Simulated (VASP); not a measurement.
# MgSe (P6_3mc) in VASP: notebook, part 3 of 3

VASP 6.6.1. Earlier steps stand in the parts before.

### 6 Electric field gradients, PBE (zz strain of -1 %)

INCAR reads:

```
  ALGO = Normal
  EDIFF = 1E-8
  ENCUT = 520
  GGA = PE
  GGA_COMPAT = F
  ISIF = 2
  ISMEAR = -1
  LASPH = T
  LCHARG = F
  LEFG = T
  LREAL = F
  LWAVE = F
  NBANDS = 16
  NELM = 120
  PREC = Accurate
  SIGMA = 0.01
```

KPOINTS reads:

```
k-points
0
Gamma
  7 7 4
```

POSCAR reads:

```
MgSe
1.0
    4.2214672133      0.0000000000      0.0000000000
   -2.1107336067      3.6558978480      0.0000000000
    0.0000000000      0.0000000000      6.7485506517
Mg Se
2 2
Direct
    0.6666666667      0.3333333333      0.4983122400
    0.3333333333      0.6666666667      0.9983122400
    0.6666666667      0.3333333333      0.8766877600
    0.3333333333      0.6666666667      0.3766877600
```

Potentials or basis: VASP PAW PBE potentials, release 64 (Mg, Se).

The run is started by

```
$ cat potpaw_PBE.64/Mg/POTCAR potpaw_PBE.64/Se/POTCAR > POTCAR
$ mpirun -np 1 vasp_std > vasp.out
```

OUTCAR:

```text
EDIFF = 1E-8
   ENCUT = 520
   GGA = PE
   ISIF = 2
   ISMEAR = -1
   LASPH = T
   LREAL = F
   NELM = 120
   PREC = Accurate

 ion  position               nearest neighbor table
   1  0.667  0.333  0.498-   3 2.55   4 2.57   4 2.57   4 2.57
   2  0.333  0.667  0.998-   4 2.55   3 2.57   3 2.57   3 2.57
   3  0.667  0.333  0.877-   1 2.55   2 2.57   2 2.57   2 2.57
   4  0.333  0.667  0.377-   2 2.55   1 2.57   1 2.57   1 2.57

  LATTYP: Found a hexagonal cell.
 ALAT       =     4.2214672133
 C/A-ratio  =     1.5986268069

  Lattice vectors:

 A1 = (   4.2214672133,   0.0000000000,   0.0000000000)
 A2 = (  -2.1107336067,   3.6558978480,   0.0000000000)
 A3 = (   0.0000000000,   0.0000000000,   6.7485506517)

Analysis of symmetry for initial positions (statically):
=====================================================================
 Subroutine PRICEL returns:
 Original cell was already a primitive cell.
[... 659 lines left out ...]
      2.11073      1.21863      3.36289         0.000000     -0.000000     -0.087265
     -0.00000      2.43727      6.73716         0.000000     -0.000000     -0.087265
      2.11073      1.21863      5.91637        -0.000000      0.000000      0.087265
     -0.00000      2.43727      2.54210         0.000000     -0.000000      0.087265
 -----------------------------------------------------------------------------------
    total drift:                               -0.000000     -0.000000     -0.000359

  FREE ENERGIE OF THE ION-ELECTRON SYSTEM (eV)
  ---------------------------------------------------
  free  energy   TOTEN  =       -15.0416536022 eV

  energy  without entropy=      -15.0416536022  energy(sigma->0) =      -15.04165360

 Electric field gradients (V/A^2)
---------------------------------------------------------------------
 ion       V_xx      V_yy      V_zz      V_xy      V_xz      V_yz
---------------------------------------------------------------------
   1       0.135     0.135    -0.271     0.000    -0.000     0.000
   2       0.135     0.135    -0.271     0.000     0.000    -0.000
   3       2.843     2.843    -5.686    -0.000     0.000    -0.000
   4       2.843     2.843    -5.686    -0.000    -0.000     0.000
---------------------------------------------------------------------

 Electric field gradients after diagonalization (V/A^2)
 (convention: |V_zz| > |V_xx| > |V_yy|)
----------------------------------------------------------------------
 ion       V_xx      V_yy      V_zz     asymmetry (V_yy - V_xx)/ V_zz
----------------------------------------------------------------------
   1       0.135     0.135    -0.271       0.000
   2       0.135     0.135    -0.271       0.000
   3       2.843     2.843    -5.686       0.000
   4       2.843     2.843    -5.686       0.000
----------------------------------------------------------------------

           NMR quadrupolar parameters

 Cq : quadrupolar parameter    Cq=e*Q*V_zz/h
 eta: asymmetry parameters     (V_yy - V_xx)/ V_zz
 Q  : nuclear electric quadrupole moment in mb (millibarn)
----------------------------------------------------------------------
 ion       Cq(MHz)       eta       Q (mb)
----------------------------------------------------------------------
   1      -0.001       0.000       1.000
   2      -0.001       0.000       1.000
   3      -0.014       0.000       1.000
   4      -0.014       0.000       1.000
----------------------------------------------------------------------
```

stdout:

```text
POSCAR found type information on POSCAR MgSe
 POSCAR found :  2 types and       4 ions
 scaLAPACK will be used
 LDA part: xc-table for (Slater+PW92), standard interpolation
 POSCAR, INCAR and KPOINTS ok, starting setup
 FFT: planning ... GRIDC
 FFT: planning ... GRID_SOFT
 FFT: planning ... GRID
 WAVECAR not read
 entering main loop
ion   1

ion   2

ion   3

ion   4
```

Wall time 69 s (1 thread of Intel Xeon 8259CL, shared host); peak memory 0.23 GiB.

Results:

```
Free energy            : -15.0417 eV
Pressure               : 1.6 GPa
Largest force          : 0.087 eV/Å
Band gap on the k mesh : 2.69 eV, direct
```

Forces on the atoms (eV/Å):
```
Mg   0.000  0.000 -0.087
Mg   0.000  0.000 -0.087
Se   0.000  0.000  0.087
Se   0.000  0.000  0.087
```

Levels at points of the mesh, in eV from the valence-band top:
```
           k point  band 6  band 7  band 8  band 9  band 10  band 11
(0.00, 0.00, 0.00)   -0.09   -0.09    0.00    2.69     3.88     6.76
(0.00, 0.00, 0.50)   -0.33   -0.33   -0.33    4.18     4.18     6.95
```

Electric field gradients, principal values (V/Å²):
```tsv
atom	least	middle	greatest (by size)
1 Mg	0.135	0.135	-0.271
2 Mg	0.135	0.135	-0.271
3 Se	2.843	2.843	-5.686
4 Se	2.843	2.843	-5.686
```

Caveat: the cell differs from its parent crystal (zz strain of -1 %); without QUAD_EFG the Cq values of the log hold for a quadrupole moment of 1 mb, not for the nuclei.

### 7 Summary

```csv
cell,gap on the mesh (eV),pressure (GPa),largest force (eV/Å)
"a = 4.249, b = 4.249, c = 6.862 Å, angles 90.0, 90.0, 120.0°, 4 atoms",2.57,0.1,0.01
"a = 4.304, b = 4.304, c = 6.950 Å, angles 90.0, 90.0, 120.0°, 4 atoms",2.41,-1.5,-
"a = 4.221, b = 4.221, c = 6.612 Å, angles 90.0, 90.0, 120.0°, 4 atoms",2.74,2.7,0.28
"a = 4.221, b = 4.221, c = 6.749 Å, angles 90.0, 90.0, 120.0°, 4 atoms",2.69,1.6,0.09
```

Alike in all rows: task electric field gradients; level PBE; potentials or basis VASP PAW PBE potentials, release 64 (Mg, Se); no spin polarisation; k mesh 7 × 7 × 4; cutoff (eV) 520; smearing fermi-dirac 0.01 eV.

Total energies depend on the potentials used, so only differences within one code and one set of settings carry meaning.
